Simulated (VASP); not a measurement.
Input of a VASP 6.6.1 run:

The input INCAR:

```
SYSTEM = LiSi8O16
PREC = Accurate
ENCUT = 520
EDIFF = 1E-7
ISMEAR = -1
SIGMA = 0.01
LREAL = Auto
LASPH = .True.
NELM = 80
ALGO = Normal
ISIF = 2
LWAVE = .False.
LCHARG = .True.
GGA = PE
LELF = .True.
LVHAR = .True.
NELECT = 130.0
NBANDS = 84
```

Contents of KPOINTS:

```
regular mesh
0
Gamma
  1 1 1
  0 0 0
```

The input POSCAR:

```
LiSi8O16
1.0
    0.0000000000      5.0813926900      7.0944098900
    5.0813926900      0.0000000000      7.0944098900
    5.0813926900      5.0813926900      0.0000000000
Si O Li
8 16 1
Direct
    0.2562270099      0.2481799882      0.4570124271
    0.7579866069      0.7492103572      0.9513244646
    0.0833045597      0.6699283448      0.1262035958
    0.5802477904      0.1689380372      0.6310492611
    0.4222487761      0.8306610105      0.3738623148
    0.9222247542      0.3333019246      0.8720283543
    0.0000901287      0.0011629619      0.2950390458
    0.5001209171      0.4964517237      0.8001362199
    0.0935260085      0.2329627390      0.6700430597
    0.6060626623      0.7195128590      0.1749188087
    0.4877915270      0.3306327570      0.7697671574
    0.9862942054      0.8407791092      0.2580459777
    0.4139890693      0.2664508886      0.4953296652
    0.9120220753      0.7667605692      0.9970086069
    0.2070514853      0.8757930203      0.3842594347
    0.7067076553      0.3753675324      0.8872552992
    0.0003928418      0.1782130851      0.0912812071
    0.5305338168      0.6332356752      0.5648573224
    0.3899844796      0.0368918368      0.3685110348
    0.8887290474      0.5440241205      0.8575870788
    0.2947330260      0.6368212945      0.9618937354
    0.7926573166      0.1447879314      0.4643643346
    0.1242091730      0.4522841096      0.2846522552
    0.6246056733      0.9513678276      0.7832751270
   -0.2390206687      0.4230377323      0.3508809487
```

Potentials or basis: VASP PAW PBE potentials, release 64 (Si, O, Li_sv).

Command:

```bash
$ cat potpaw_PBE.64/Si/POTCAR potpaw_PBE.64/O/POTCAR potpaw_PBE.64/Li_sv/POTCAR > POTCAR
$ mpirun -np 1 vasp_gam > vasp.out
```

Q: Estimate the largest force.

A: 0.037 eV/Å.

Forces in eV/Å, atoms in the order of the input:
```
Si  -0.019 -0.023 -0.002
Si  -0.007 -0.017  0.011
Si   0.024 -0.009  0.002
Si  -0.003 -0.011 -0.015
Si  -0.015  0.012  0.001
Si  -0.021  0.027 -0.013
Si   0.016  0.012 -0.007
Si   0.018  0.019  0.004
O    0.002 -0.002  0.014
O    0.005 -0.008  0.012
O   -0.001  0.002  0.014
O   -0.012  0.005  0.005
O   -0.001  0.010 -0.009
O    0.000  0.001 -0.012
O    0.002 -0.006  0.010
O   -0.002 -0.010  0.011
O   -0.006 -0.017 -0.003
O   -0.012  0.007 -0.017
O    0.007 -0.001 -0.008
O    0.001  0.006 -0.006
O   -0.002 -0.008 -0.010
O    0.013 -0.009  0.001
O    0.001  0.003  0.009
O    0.003  0.004  0.007
Li   0.007  0.011  0.001
```

Caveat: the k points lie up to 0.98 Å⁻¹ apart, too coarse for converged energies, forces and pressures; the cell carries a net charge on a neutralising background, which shifts energy and pressure.

A run of the PBE single point behind this (25 atoms in its input) took 67 s of wall time on one MPI rank of Intel Xeon Platinum 8488C (Sapphire Rapids). The host was shared with other jobs.
